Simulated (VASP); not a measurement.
# Cr in VASP: notebook

Runs on Cr. Level: PBE. Tasks: single point, relaxation of volume and atoms at fixed shape.

Program: VASP 6.6.1. These are calculated values, not measurements. Logs are shortened: lines on timing, memory, paths and dates and some standing lists are left out, and cuts for length are marked.

### 1 The cell of the first run

The structure is tetragonal, space group I4/mmm (No. 139). Conventional cell: a = 2.862 Å, b = 2.862 Å, c = 2.841 Å, α = 90.00°, β = 90.00°, γ = 90.00°. Within 3.3 Å of Cr (site symmetry 4/mmm) lie 14 Cr at 2.47 to 2.86 Å.

### 2 Single point, PBE

Contents of INCAR:

```
SYSTEM = Cr
  PREC = Accurate
  ENCUT = 520
  EDIFF = 1E-6
  ISMEAR = 1
  SIGMA = 0.1
  LREAL = .False.
  LASPH = .True.
  NELM = 100
  ALGO = Fast
  ISIF = 2
  LWAVE = .False.
  LCHARG = .False.
  GGA = PE
  NBANDS = 19
```

Contents of KPOINTS:

```
regular mesh
0
Gamma
  18 18 18
  0 0 0
```

Contents of POSCAR:

```
Cr
1.0
    2.8621518755      0.0000000000      0.0000000000
    0.0000000000      2.8621518755      0.0000000000
    0.0000000000      0.0000000000      2.8407925332
Cr
2
Direct
    0.0000000000      0.0000000000      0.0000000000
    0.5000000000      0.5000000000      0.5000000000
```

Potentials or basis: VASP PAW PBE potentials, release 64 (Cr_pv).

On the command line:

```sh
cat potpaw_PBE.64/Cr_pv/POTCAR > POTCAR
mpirun -np 1 vasp_std > vasp.out
```

OUTCAR:

```text
SYSTEM = Cr
   PREC = Accurate
   ENCUT = 520
   EDIFF = 1E-6
   ISMEAR = 1
   LREAL = .False.
   LASPH = .True.
   NELM = 100
   ISIF = 2
   GGA = PE

 ion  position               nearest neighbor table
   1  0.000  0.000  0.000-   2 2.47   2 2.47   2 2.47   2 2.47   2 2.47   2 2.47   2 2.47   2 2.47

   2  0.500  0.500  0.500-   1 2.47   1 2.47   1 2.47   1 2.47   1 2.47   1 2.47   1 2.47   1 2.47

  LATTYP: Found a simple tetragonal cell.
 ALAT       =     2.8621518755
 C/A-ratio  =     0.9925373135

  Lattice vectors:

 A1 = (   2.8621518755,   0.0000000000,   0.0000000000)
 A2 = (   0.0000000000,   2.8621518755,   0.0000000000)
 A3 = (   0.0000000000,   0.0000000000,   2.8407925332)

Analysis of symmetry for initial positions (statically):
=====================================================================
 Subroutine PRICEL returns following result:

  LATTYP: Found a body centered tetragonal cell.
 ALAT       =     2.8621518755
 C/A-ratio  =     0.9925373135

  Lattice vectors:

 A1 = (  -1.4310759377,  -1.4310759377,  -1.4203962666)
 A2 = (   1.4310759377,   1.4310759377,  -1.4203962666)
 A3 = (   1.4310759377,  -1.4310759377,   1.4203962666)

   2 primitive cells build up your supercell.

 Routine SETGRP: Setting up the symmetry group for a
 simple tetragonal supercell.

 Subroutine GETGRP returns: Found 16 space group operations
 (whereof 16 operations were pure point group operations)
 out of a pool of 16 trial point group operations.

The static configuration has the point symmetry D_4h.

Analysis of symmetry for dynamics (positions and initial velocities):
=====================================================================
 Subroutine PRICEL returns following result:

  LATTYP: Found a body centered tetragonal cell.
 ALAT       =     2.8621518755
 C/A-ratio  =     0.9925373135

  Lattice vectors:

 A1 = (  -1.4310759377,  -1.4310759377,  -1.4203962666)
 A2 = (   1.4310759377,   1.4310759377,  -1.4203962666)
 A3 = (   1.4310759377,  -1.4310759377,   1.4203962666)

   2 primitive cells build up your supercell.

 Routine SETGRP: Setting up the symmetry group for a
 simple tetragonal supercell.

 Subroutine GETGRP returns: Found 16 space group operations
 (whereof 16 operations were pure point group operations)
 out of a pool of 16 trial point group operations.

The dynamic configuration has the point symmetry D_4h.

 Subroutine INISYM returns: Found 16 space group operations
 (whereof 16 operations are pure point group operations),
 and found     2 'primitive' translations

----------------------------------------------------------------------------------------

                                     Primitive cell

  volume of cell :      11.6358

  direct lattice vectors                    reciprocal lattice vectors
    -1.431075938 -1.431075938 -1.420396267     0.000000000 -0.349387469 -0.352014443
     1.431075938  1.431075938 -1.420396267     0.349387469  0.000000000 -0.352014443
     1.431075938 -1.431075938  1.420396267     0.349387469 -0.349387469  0.000000000

  length of vectors
     2.472545699  2.472545699  2.472545699     0.495969527  0.495969527  0.494108497

  position of ions in fractional coordinates (direct lattice)
     0.000000000  0.000000000  0.000000000

  ion indices of the primitive-cell ions
   primitive index   ion index
                 1           1

----------------------------------------------------------------------------------------

 KPOINTS: regular mesh

Automatic generation of k-mesh.
 Grid dimensions read from file:
 generate k-points for:   18   18   18

 Generating k-lattice:

  Cartesian coordinates                     Fractional coordinates (reciprocal lattice)
     0.019410415  0.000000000  0.000000000     0.055555556  0.000000000  0.000000000
     0.000000000  0.019410415  0.000000000     0.000000000  0.055555556  0.000000000
     0.000000000  0.000000000  0.019556358     0.000000000  0.000000000  0.055555556

  Length of vectors
     0.019410415  0.019410415  0.019556358

  Shift w.r.t. Gamma in fractional coordinates (k-lattice)
     0.000000000  0.000000000  0.000000000

 Subroutine IBZKPT returns following result:
 ===========================================

 Found    550 irreducible k-points:

 Following reciprocal coordinates:
            Coordinates               Weight
  0.000000  0.000000  0.000000      1.000000
  0.055556  0.000000  0.000000      4.000000
  0.111111  0.000000  0.000000      4.000000
  0.166667  0.000000  0.000000      4.000000
  0.222222  0.000000  0.000000      4.000000
  0.277778  0.000000  0.000000      4.000000
[... 16 lines left out ...]
  0.277778  0.111111  0.000000      8.000000
  0.333333  0.111111  0.000000      8.000000
 [... further k-points ...]
   k-points           NKPTS =    550   k-points in BZ     NKDIM =    550   number of bands    NBANDS=     19
   number of dos      NEDOS =    301   number of ions     NIONS =      2
   total plane-waves  NPLWV =  13824
   dimension x,y,z NGX =    24 NGY =   24 NGZ =   24
   dimension x,y,z NGXF=    48 NGYF=   48 NGZF=   48
   ions per type =               2
   NGX,Y,Z   is equivalent  to a cutoff of  13.94, 13.94, 14.05 a.u.
   NGXF,Y,Z  is equivalent  to a cutoff of  27.88, 27.88, 28.09 a.u.
 SYSTEM =  Cr
   PREC   = accura    normal or accurate (medium, high low for compatibility)
   ISTART =      0    job   : 0-new  1-cont  2-samecut
   ICHARG =      2    charge: 1-file 2-atom 10-const
   ISPIN  =      1    spin polarized calculation?
   LNONCOLLINEAR =      F non collinear calculations
   LSORBIT =      F    spin-orbit coupling
   LASPH  =      T    aspherical Exc in radial PAW
   ENCUT  =  520.0 eV  38.22 Ry    6.18 a.u.   5.32  5.32  5.28*2*pi/ulx,y,z
   NELM   =    100;   NELMIN=  2; NELMDL= -5     # of ELM steps
   EDIFF  = 0.1E-05   stopping-criterion for ELM
   LREAL  =      F    real-space projection
   EDIFFG = 0.1E-04   stopping-criterion for IOM
   NSW    =      0    number of steps for IOM
   IBRION =     -1    ionic relax: 0-MD 1-quasi-New 2-CG
   NFREE  =      0    steps in history (QN), initial steepest desc. (CG)
   ISIF   =      2    stress and relaxation
   ISYM   =      2    0-nonsym 1-usesym 2-fastsym
   POTIM  = 0.5000    time-step for ionic-motion
   TEBEG  =    0.0;   TEEND  =   0.0 temperature during run
   PSTRESS=    0.0 pullay stress
   NELECT =      24.0000    total number of electrons
   NUPDOWN=      -1.0000    fix difference up-down
   EMIN   =  10.00;   EMAX   =-10.00  energy-range for DOS
   EFERMI =   0.00;   METHOD = LEGACY
   ISMEAR =     1;   SIGMA  =   0.10  broadening in eV -4-tet -1-fermi 0-gaus
   EFERMI_NEDOS =   21; number of points for ismear=-14 and -15
   IALGO  =     68    algorithm
   IMIX   =      4    mixing-type and parameters
     AMIX     =   0.40;   BMIX     =  1.00
     AMIX_MAG =   1.60;   BMIX_MAG =  1.00
  volume/ion in A,a.u.               =      11.64        78.52
  Fermi-wavevector in a.u.,A,eV,Ry     =   1.654006  3.125617 37.221924  2.735734
  Thomas-Fermi vector in A             =   2.742347
   LORBIT       =      0    0 simple, 1 ext, 2 COOP (PROOUT), +10 PAW based schemes
   GGA     = PE    functional components
   LHFCALC =     F    Hartree Fock is set to
   AEXX    =    0.0000 exact exchange contribution
   IVDW    =     0    specifies the selected vdW correction
   LEPSILON=     F    determine dielectric tensor
   LRPA    =     F    only Hartree local field effects (RPA)
 non-spin polarized calculation
 RMM-DIIS sequential band-by-band and
 Methfessel and Paxton  Order N= 1 SIGMA  =   0.10
  energy-cutoff  :      520.00
  volume of cell :       23.27
 maximum number of plane-waves:       647
 NGX is ok and might be reduce to    24
   NGX = 11   NGY = 11   NGZ = 11

 number of electron      23.9999983 magnetization

 Free energy of the ion-electron system (eV)
  ---------------------------------------------------
  ext. energy  EPLUGINS =         0.00000000
  ---------------------------------------------------
  free energy    TOTEN  =       -19.02852674 eV

  energy without entropy =      -19.02877884  energy(sigma->0) =      -19.02861077

 E-fermi :  10.8828     XC(G=0): -13.6314

 val. band max:       10.8811469890   @ k =   0.5000   0.0000   0.3889
 cond. band min:      10.8861799021   @ k =   0.4444   0.1111   0.1111
 fundamental gap:      0.0050329130
 Fermi energy:        10.8827724651

 k-point     1 :       0.0000    0.0000    0.0000
  band No.  band energies     occupation
      1     -32.4896      2.00000
      2     -32.4896      2.00000
      3     -32.4730      2.00000
      4     -31.8705      2.00000
      5     -31.8705      2.00000
      6     -31.8670      2.00000
[... 11 lines left out ...]
     18      21.3189      0.00000
     19      21.5527      0.00000

 k-point     2 :       0.0556    0.0000    0.0000
  band No.  band energies     occupation
      1     -32.4898      2.00000
      2     -32.4846      2.00000
      3     -32.4681      2.00000
      4     -31.8803      2.00000
      5     -31.8749      2.00000
      6     -31.8713      2.00000
[... 11 lines left out ...]
     18      20.9769      0.00000
     19      21.4718      0.00000

 k-point     3 :       0.1111    0.0000    0.0000
  band No.  band energies     occupation
      1     -32.4899      2.00000
      2     -32.4699      2.00000
      3     -32.4537      2.00000
      4     -31.9090      2.00000
      5     -31.8881      2.00000
      6     -31.8841      2.00000
[... 11 lines left out ...]
     18      20.1098      0.00000
     19      21.9052      0.00000

 k-point     4 :       0.1667    0.0000    0.0000
  band No.  band energies     occupation
      1     -32.4885      2.00000
      2     -32.4460      2.00000
      3     -32.4302      2.00000
      4     -31.9542      2.00000
      5     -31.9096      2.00000
      6     -31.9052      2.00000
[... 407 lines left out ...]
     18      17.9560      0.00000
     19      18.1396      0.00000

 k-point    23 :       0.2778    0.1111    0.0000
  band No.  band energies     occupation
      1     -32.5423      2.00000
      2     -32.3463      2.00000
      3     -32.2976      2.00000
      4     -32.1748      2.00000
      5     -31.9798      2.00000
      6     -31.9203      2.00000
[... 11 lines left out ...]
     18      16.9168      0.00000
     19      17.9708      0.00000

 k-point    24 :       0.3333    0.1111    0.0000
  band No.  band energies     occupation
      1     -32.5325      2.00000
      2     -32.3040      2.00000
      3     -32.2489      2.00000
      4     -32.2475      2.00000
      5     -32.0189      2.00000
      6     -31.9551      2.00000
[... 11 lines left out ...]
     18      15.7916      0.00000
     19      17.9692      0.00000

 [... further k-points ...]

------------------------ aborting loop because EDIFF is reached ----------------------------------------

  FORCE on cell =-STRESS in cart. coord.  units (eV):
  Direction    XX          YY          ZZ          XY          YZ          ZX
  --------------------------------------------------------------------------------------
  -------------------------------------------------------------------------------------
  Total       -0.4679959     -0.4679959     -0.0854953      0.0000000     -0.0000000     -0.0000000
  in kB      -32.2201659    -32.2201659     -5.8861011      0.0000000     -0.0000000     -0.0000000
  external PRESSURE =     -23.4421443 kB  Pullay stress =       0.0000000 kB

 VOLUME and BASIS-vectors are now :
 -----------------------------------------------------------------------------
  energy-cutoff  :      520.00
  volume of cell :       23.27
      direct lattice vectors                 reciprocal lattice vectors
     2.862151875  0.000000000  0.000000000     0.349387469  0.000000000  0.000000000
     0.000000000  2.862151875  0.000000000     0.000000000  0.349387469  0.000000000
     0.000000000  0.000000000  2.840792533     0.000000000  0.000000000  0.352014443

 POSITION                                       TOTAL-FORCE (eV/Angst)
 -----------------------------------------------------------------------------------
      0.00000      0.00000      0.00000        -0.000000      0.000000      0.000000
      1.43108      1.43108      1.42040         0.000000     -0.000000     -0.000000
 -----------------------------------------------------------------------------------
    total drift:                                0.000000      0.000000     -0.000000

  FREE ENERGIE OF THE ION-ELECTRON SYSTEM (eV)
  ---------------------------------------------------
  free  energy   TOTEN  =       -19.0285267401 eV

  energy  without entropy=      -19.0287788386  energy(sigma->0) =      -19.02861077
```

It took 80 s on 1 thread of Intel Xeon 6975P-C (Granite Rapids), shared host; peak memory 0.3 GiB.

Results:

| Quantity | Value |
| --- | --- |
| Free energy | -19.0285 eV |
| Pressure | -2.3 GPa |
| Band gap on the k mesh | zero (band 12 reaches 11.99 eV, above the bottom of band 13 at 10.44 eV) |

Caveat: the run has no spin polarisation. Spin polarisation is off, so any magnetic state and its effect on volume and gap are missing.

### 3 Relaxation of volume and atoms at fixed shape, PBE

This run uses another cell than the first one, of 11.99 Å³/atom, 1.031 times its volume.

Contents of INCAR:

```
SYSTEM = Cr
  ALGO = Normal
  EDIFF = 1E-6
  EDIFFG = -0.01
  ENCUT = 600
  GGA = PE
  IBRION = 2
  ISIF = 8
  ISMEAR = 1
  LASPH = .TRUE.
  LCHARG = .FALSE.
  LREAL = .FALSE.
  LWAVE = .FALSE.
  NELM = 80
  NSW = 80
  PREC = Accurate
  SIGMA = 0.1
```

Contents of KPOINTS:

```
k-points
0
G
  18 18 18
  0 0 0
```

Contents of POSCAR:

```
Cr
1.0
    2.8840000000      0.0000000000      0.0000000000
    0.0000000000      2.8840000000      0.0000000000
    0.0000000000      0.0000000000      2.8840000000
Cr
2
Direct
    0.0000000000      0.0000000000      0.0000000000
    0.5000000000      0.5000000000      0.5000000000
```

Potentials or basis: VASP PAW PBE potentials, release 64 (Cr_pv).

On the command line:

```sh
cat potpaw_PBE.64/Cr_pv/POTCAR > POTCAR
mpirun -np 1 vasp_std > vasp.out
```

It took 80 s on 1 thread of Intel Xeon 6975P-C (Granite Rapids), shared host; peak memory 0.22 GiB.

The run converged. Its results:

```yaml
Free_energy: -19.0314 eV
Relaxed_volume: 11.53 Å³/atom
Relaxed_cell: a = 2.846 Å, b = 2.846 Å, c = 2.846 Å, α = 90.00°, β = 90.00°, γ = 90.00°
Space_group_after_relaxing_to_0.05_Å: Im-3m (No. 229)
Energy_gained_by_relaxing: 14.4 meV/atom
Ionic_steps: 6
Pressure_after_relaxing: 0.1 GPa
Band_gap_on_the_k_mesh: zero (band 12 reaches 12.12 eV, above the bottom of band 13 at 10.59 eV)
```

The path:
```
step  energy change (eV)  largest force (eV/Å)  pressure (GPa)  volume (Å³)
   1              0.0000                0.0000           -9.49        23.99
   2              0.0525                0.0000           19.18        21.60
   3             -0.0289                0.0000           -0.33        23.06
   4             -0.0289                0.0000            0.24        23.04
   5             -0.0288                0.0000           -0.61        23.09
   6             -0.0289                0.0000            0.08        23.05
```

Final structure:
```xyz
2
Lattice="2.8460 0.0000 0.0000 0.0000 2.8460 0.0000 0.0000 0.0000 2.8460" Properties=species:S:1:pos:R:3 pbc="T T T"
Cr    0.0000    0.0000    0.0000
Cr    1.4230    1.4230    1.4230
```

Levels at points of the mesh, in eV from the Fermi level:
```tsv
k point	band 8	band 9	band 10	band 11	band 12	band 13	band 14	band 15	band 16
(0.00, 0.00, 0.00)	-4.34	-4.34	-0.93	-0.93	-0.93	1.13	1.13	2.43	2.43
(0.50, 0.00, 0.00)	-3.98	-1.83	-1.83	-0.42	-0.42	-0.42	-0.42	0.66	0.66
(0.50, 0.50, 0.00)	-4.46	-2.48	-2.48	1.11	1.11	1.13	1.13	1.47	1.47
(0.50, 0.50, 0.50)	-2.35	-2.35	-2.35	-2.35	-2.35	1.53	1.53	1.53	1.53
```

Caveat: the run has no spin polarisation. Spin polarisation is off, so any magnetic state and its effect on volume and gap are missing.
